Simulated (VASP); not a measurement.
A run of VASP 6.6.1 is set up as follows.

INCAR

```
PREC     = Accurate       # precision mode
ENCUT    = 520            # plane-wave cutoff, eV
EDIFF    = 1E-8           # SCF threshold, eV
ISMEAR   = -1             # smearing method
SIGMA    = 0.05           # smearing width, eV
LREAL    = False          # projectors in reciprocal space
LASPH    = True           # aspherical terms in the spheres
NELM     = 60             # most SCF steps
ALGO     = Normal         # electronic algorithm
ISIF     = 2              # what is computed and relaxed
LWAVE    = False          # write WAVECAR
LCHARG   = False          # write CHGCAR
GGA      = PE             # functional
LEFG     = True         
NBANDS   = 10             # bands
```

Contents of KPOINTS:

```
Automatic mesh
0
Gamma
  17 17 17
```

The input POSCAR:

```
Os
1.0
    0.0000000000      1.9660672732      1.9660672732
    1.9660672732      0.0000000000      1.9660672732
    1.9660672732      1.9660672732      0.0000000000
Os
1
Direct
    0.0000000000      0.0000000000      0.0000000000
```

Potentials or basis: VASP PAW PBE potentials, release 64 (Os).

Launch:

```console
$ cat potpaw_PBE.64/Os/POTCAR > POTCAR
$ mpirun -np 1 vasp_std > vasp.out
```

Problem. Predict the pressure.

Solution. -20.1 GPa.

Problem. Estimate the band gap on the k mesh.

Solution. Zero (band 4 reaches 10.22 eV, above the bottom of band 5 at 6.80 eV).

Caveat: without QUAD_EFG the Cq values of the log hold for a quadrupole moment of 1 mb, not for the nuclei; spin-orbit coupling is left out, which moves the levels of the heavy elements.

The VASP run behind this took 15 s of wall time on one MPI rank of Intel Xeon Platinum 8259CL (Skylake/Cascade Lake). The host was shared, so the time is rough.
